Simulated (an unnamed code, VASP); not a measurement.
# One calculation of SiC, two programs

Contents of INCAR:

```
PREC     = Accurate       # precision mode
ENCUT    = 520            # plane-wave cutoff, eV
EDIFF    = 1E-7           # SCF threshold, eV
ISMEAR   = 0              # smearing method
SIGMA    = 0.05           # smearing width, eV
LREAL    = Auto         
LASPH    = True           # aspherical terms in the spheres
NELM     = 100            # most SCF steps
ALGO     = Normal         # electronic algorithm
ISIF     = 2              # what is computed and relaxed
LWAVE    = False          # write WAVECAR
LCHARG   = True           # write CHGCAR
GGA      = PE             # functional
LELF     = True           # ELF
LVHAR    = True         
NBANDS   = 46             # bands
```

The input KPOINTS:

```
regular mesh
0
Gamma
  9 5 3
```

The input POSCAR:

```
SiC
1.0
    1.5458832036     -2.6775482513      0.0000000000
    0.0000000000      0.0000000000     -5.0740211774
    9.0154916009      5.2050965025      0.0000000000
Si C
8 8
Direct
    0.5000000000      0.9954364687      0.8573482579
    0.0000000000      0.9954364687      0.0857348258
    0.5000000000      0.9954364687      0.3429393031
    0.0000000000      0.9954364687      0.6001437805
    0.0000000000      0.4954364687      0.9430830838
    0.5000000000      0.4954364687      0.1714696516
    0.0000000000      0.4954364687      0.4286741290
    0.5000000000      0.4954364687      0.6858786064
    0.5000000000      0.6195635313      0.8573482579
    0.0000000000      0.6195635313      0.0857348258
    0.5000000000      0.6195635313      0.3429393031
    0.0000000000      0.6195635313      0.6001437805
    0.0000000000      0.1195635313      0.9430830838
    0.5000000000      0.1195635313      0.1714696516
    0.0000000000      0.1195635313      0.4286741290
    0.5000000000      0.1195635313      0.6858786064
```

Input for the unnamed code:

```yaml
crystal:
  lattice:
    - [1.5458832036, -2.6775482513, 0.0]
    - [0.0, 0.0, -5.0740211774]
    - [9.0154916009, 5.2050965025, 0.0]
  atoms:
    - { symbol: Si, position: [0.5, 0.9954364687, 0.8573482579] }
    - { symbol: Si, position: [0.0, 0.9954364687, 0.0857348258] }
    - { symbol: Si, position: [0.5, 0.9954364687, 0.3429393031] }
    - { symbol: Si, position: [0.0, 0.9954364687, 0.6001437805] }
    - { symbol: Si, position: [0.0, 0.4954364687, 0.9430830838] }
    - { symbol: Si, position: [0.5, 0.4954364687, 0.1714696516] }
    - { symbol: Si, position: [0.0, 0.4954364687, 0.428674129] }
    - { symbol: Si, position: [0.5, 0.4954364687, 0.6858786064] }
    - { symbol: C, position: [0.5, 0.6195635313, 0.8573482579] }
    - { symbol: C, position: [0.0, 0.6195635313, 0.0857348258] }
    - { symbol: C, position: [0.5, 0.6195635313, 0.3429393031] }
    - { symbol: C, position: [0.0, 0.6195635313, 0.6001437805] }
    - { symbol: C, position: [0.0, 0.1195635313, 0.9430830838] }
    - { symbol: C, position: [0.5, 0.1195635313, 0.1714696516] }
    - { symbol: C, position: [0.0, 0.1195635313, 0.428674129] }
    - { symbol: C, position: [0.5, 0.1195635313, 0.6858786064] }
basis:
  ecutwfc: 420
kpoints:
  mp_grid: { grid: [9, 5, 3] }
hamiltonian:
  xc: pbe
scf:
  occupations: { method: gaussian, width: 0.05 }
output:
  forces: true
  stress: true
  eigenvalues: true
  write_density: true
  write_potential: true
  elf: true
  volumetric_format: npy
```

Alike in both runs: task single point; functional PBE; k mesh 9 × 5 × 3; occupations gaussian, width 0.05 eV; no spin polarisation.

|  | VASP | unnamed code |
| --- | --- | --- |
| version | VASP 6.6.1 | unnamed code |
| potentials or method | VASP PAW PBE potentials, release 64 (Si, C) | scalar-relativistic, plane waves, PAW |
| plane-wave cutoff (eV) | 520 | 420 |
| valence electrons in the cell | 64 | 64 |

|  | VASP | unnamed code | unnamed code less VASP |
| --- | --- | --- | --- |
| gap on the k mesh at the Fermi level (eV) | 2.14 | 2.15 | +0.006 |
| least direct gap on the mesh (eV) | 2.48 | 2.48 | +0.006 |
| pressure (GPa) | 10.1 | 10.2 | +0.10 |
| traceless stress, the component that is largest in VASP (GPa) | 11.04 | 11.01 | -0.031 |
| rms of the force components (eV/Å) | 2.192 | 2.196 | +0.0037 |

Atom by atom the forces differ by 0.005 eV/Å (rms over components).

Cost of the runs:

- unnamed code: 8.4 s of wall time on 2 threads of an Intel Xeon 6975P-C (Granite Rapids), started by `dft run input.yaml --threads 2 --pin off --max-ram 5120MiB --backend cpu --events-out ev --progress --plain --runs-dir out`.

Each time is that of a single run on a shared host, so it is rough. A run may also have computed things that aren't shown. The unnamed code was a development build. These times show the scale of the cost.
